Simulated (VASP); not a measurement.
A run of VASP 6.6.1 is set up as follows.

Contents of INCAR:

```
PREC     = Accurate       # precision mode
ENCUT    = 520            # plane-wave cutoff, eV
EDIFF    = 1E-6           # SCF threshold, eV
ISMEAR   = 0              # smearing method
SIGMA    = 0.05           # smearing width, eV
LREAL    = F              # projectors in reciprocal space
LASPH    = T              # aspherical terms in the spheres
NELM     = 60             # most SCF steps
ALGO     = Normal         # electronic algorithm
ISIF     = 2              # what is computed and relaxed
LWAVE    = F              # write WAVECAR
LCHARG   = F              # write CHGCAR
GGA      = PE             # functional
NBANDS   = 46             # bands
```

File KPOINTS:

```
regular mesh
0
Gamma
  9 9 4
```

The input POSCAR:

```
ZnS
1.0
    3.8541098545      0.0000000000      0.0000000000
   -1.9270549272      3.3377570430      0.0000000000
    0.0000000000      0.0000000000     11.8718145847
Zn S
4 4
Direct
    0.0000000000      0.0000000000      0.0000492057
    0.0000000000      0.0000000000      0.5000492057
    0.3333333333      0.6666666667      0.2500242903
    0.6666666667      0.3333333333      0.7500242903
    0.0000000000      0.0000000000      0.1872905901
    0.0000000000      0.0000000000      0.6872905901
    0.3333333333      0.6666666667      0.4376359138
    0.6666666667      0.3333333333      0.9376359138
```

Potentials or basis: VASP PAW PBE potentials, release 64 (Zn, S).

Launch:

```bash
$ cat potpaw_PBE.64/Zn/POTCAR potpaw_PBE.64/S/POTCAR > POTCAR
$ mpirun -np 1 vasp_std > vasp.out
```

Q: Estimate the largest force.

A: 0.607 eV/Å.

Q: What does it give for the band gap on the k mesh?

A: 2.21 eV.

Q: What does it give for the pressure?

A: 5.1 GPa.

Forces in eV/Å, atoms in the order of the input:
```
Zn   0.000  0.000 -0.598
Zn   0.000  0.000 -0.598
Zn   0.000  0.000 -0.594
Zn   0.000  0.000 -0.594
S    0.000  0.000  0.585
S    0.000  0.000  0.585
S    0.000  0.000  0.607
S    0.000  0.000  0.607
```

Caveat: the stress differs along the axes, from 2 to 12 GPa. A k mesh can miss the band edges.

The PBE single point behind this (8 atoms in its input) took 11 min (wall time) on one MPI rank of Intel Xeon 8259CL. The host was shared with other jobs.
